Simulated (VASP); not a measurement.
# HfS2: single point with PBE+D4

The system is HfS2, a slab with vacuum.

```
CELL_PARAMETERS angstrom
3.64291 0.00000 0.00000
-1.82146 3.15486 0.00000
0.00000 0.00000 24.04000
ATOMIC_POSITIONS crystal
S 0.66667 0.33333 0.57576
S 0.33333 0.66667 0.69575
Hf 0.00000 0.00000 0.63574
```

```yaml
Program: VASP 6.6.1
Task: single point
Functional: PBE
Dispersion: D4
Potentials_or_basis: VASP PAW PBE potentials, release 64 (S, Hf_pv)
Cutoff: 400 eV
k_mesh: 12 × 12 × 1
Occupations: gaussian, width 0.04 eV
Spin: no spin polarisation
```

- Largest force: 0.062 eV/Å
- Band gap on the k mesh: 1.32 eV (least direct gap 2.09 eV)
- Dispersion energy per atom: -0.194 eV

Forces on the atoms (eV/Å):
```
S    0.000  0.000  0.056
S    0.000  0.000 -0.062
Hf   0.000  0.000  0.006
```

Levels at points of the mesh, in eV from the valence-band top:
```tsv
k point	band 8	band 9	band 10	band 11	band 12	band 13	band 14	band 15
(0.00, 0.00, 0.00)	-2.60	-0.84	0.00	0.00	2.09	2.09	2.84	5.35
(0.50, 0.00, 0.00)	-2.37	-2.24	-1.25	-1.04	1.32	4.12	4.17	6.28
```

Run time: 110 s on 1 thread of Intel Xeon 8259CL, with other jobs on the host, peak memory 0.29 GiB.

Caveat: spin-orbit coupling is left out, which moves the levels of the heavy elements.
